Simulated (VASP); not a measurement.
Wanted: the native input for a VASP 6.6.1 run.

```yaml
Task: single point
Functional: LDA
Potentials_or_basis: VASP PAW LDA potentials, release 64 (Ta_pv)
Cutoff: 500 eV
k_mesh: 18 × 18 × 18
Occupations: gaussian, width 0.1 eV
Spin: no spin polarisation
Dipole_correction: no
Further_INCAR_settings: ALGO = Normal; EDIFF = 1e-06; NBANDS = 12
```

The structure of Ta lies in POSCAR:

```
Ta
1.0
   -1.6263574657      1.6263574657      1.6263574657
    1.6263574657     -1.6263574657      1.6263574657
    1.6263574657      1.6263574657     -1.6263574657
Ta
1
Direct
    0.0000000000      0.0000000000      0.0000000000
```

The input as run:

INCAR

```
PREC = Accurate
ENCUT = 500
EDIFF = 1E-6
ISMEAR = 0
SIGMA = 0.1
LREAL = False
LASPH = True
NELM = 120
ALGO = Normal
ISIF = 2
LWAVE = False
LCHARG = False
NBANDS = 12
GGA_COMPAT = False
```

KPOINTS

```
Automatic mesh
0
Gamma
  18 18 18
```

Potentials or basis: VASP PAW LDA potentials, release 64 (Ta_pv).

Launch:

```bash
$ cat potpaw_LDA.64/Ta_pv/POTCAR > POTCAR
$ mpirun -np 1 vasp_std > vasp.out
```

Results of the run:

The pressure is 0.9 GPa and the band gap on the k mesh is zero (an odd number of electrons rules out a gap without spin polarisation).

Caveat: spin-orbit coupling is left out, which moves the levels of the heavy elements.

Wall time 28 s on 1 thread of Intel Xeon 8481C, on a shared host, peak memory 0.16 GiB.
